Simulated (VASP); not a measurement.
Input of a VASP 6.6.1 run:

The input INCAR:

```
PREC     = Accurate       # precision mode
ENCUT    = 520            # plane-wave cutoff, eV
EDIFF    = 1E-6           # SCF threshold, eV
ISMEAR   = 0              # smearing method
SIGMA    = 0.02           # smearing width, eV
LREAL    = False          # projectors in reciprocal space
LASPH    = True           # aspherical terms in the spheres
NELM     = 100            # most SCF steps
ALGO     = Normal         # electronic algorithm
ISIF     = 2              # what is computed and relaxed
LWAVE    = False          # write WAVECAR
LCHARG   = True           # write CHGCAR
GGA      = PE             # functional
LELF     = True           # ELF
LVHAR    = True         
NBANDS   = 22             # bands
```

File KPOINTS:

```
regular mesh
0
Gamma
  10 10 10
```

POSCAR

```
Zn2Se
1.0
    0.0000000000      3.1446934069      3.1446934069
    3.1446934069      0.0000000000      3.1446934069
    3.1446934069      3.1446934069      0.0000000000
Zn Se
2 1
Direct
    0.7500000000      0.7500000000      0.7500000000
    0.5000000000      0.5000000000      0.5000000000
    0.0000000000      0.0000000000      0.0000000000
```

Potentials or basis: VASP PAW PBE potentials, release 64 (Zn, Se).

Launch:

```bash
$ cat potpaw_PBE.64/Zn/POTCAR potpaw_PBE.64/Se/POTCAR > POTCAR
$ mpirun -np 1 vasp_std > vasp.out
```

(1) Predict the band gap on the k mesh.

(2) Estimate the pressure.

Results:

(1) 0.43 eV, indirect (least direct gap 0.47 eV).

(2) 0.2 GPa.

Run time: the PBE single point behind this (3 atoms in its input) needed 37 s of wall time on one MPI rank of Intel Xeon 6975P-C (Granite Rapids). The host was shared with other jobs, which can slow a run.
